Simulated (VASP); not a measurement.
KFeAs2:

```
As Fe K
1.0
    -1.98037    1.98037    6.38302
     1.98037   -1.98037    6.38302
     1.98037    1.98037   -6.38302
As Fe K
2 1 1
Cartesian
  0.0000 0.0000 4.2222
  0.0000 0.0000 8.5438
  1.9804 0.0000 3.1915
  0.0000 0.0000 0.0000
```

Base run:

```yaml
Program: VASP 6.6.1
Functional: PBE
Potentials_or_basis: VASP PAW PBE potentials, release 64 (As, Fe, K_sv)
Cutoff: 520 eV
k_mesh: 8 × 8 × 8
Occupations: fermi-dirac, width 0.05 eV
Spin: collinear spin, ferromagnetic start
Starting_moments: "[0.0, 0.0, 3.8, 0.0] μB"
Fixed_moment: 3.8 μB
```

Its results: pressure 4.9 GPa; site moments As +0.20; Fe +2.55; K +0.02 μB; largest force 0.519 eV/Å.

**Question.** The run is repeated on the same cell with these changes: fixed moment from 3.8 μB to 3 μB; moments at the start from [0.0, 0.0, 3.8, 0.0] to [0.0, 0.0, 3.0, 0.0]. What comes out?

**Answer.** Pressure 3.4 GPa; site moments As +0.10; Fe +2.25; K +0.02 μB; largest force 0.351 eV/Å.

Caveats: the total moment is fixed, so each spin has its own Fermi level and the state may be an excited one; a cell with one magnetic atom can't hold antiferromagnetic order, which such compounds often take; the stress differs along the axes, from 1 to 7 GPa (at least some runs); the cell stands under pressure (at least some runs).

Of two timed runs behind this (PBE single point; inputs of 4 atoms), the shorter needed 10 min of wall time and the longer 11 min, on one MPI rank of AMD EPYC 9R45 (Zen 5). Launch command: `mpirun -np 1 vasp_std > vasp.out`. The hosts were shared, so the times are rough.
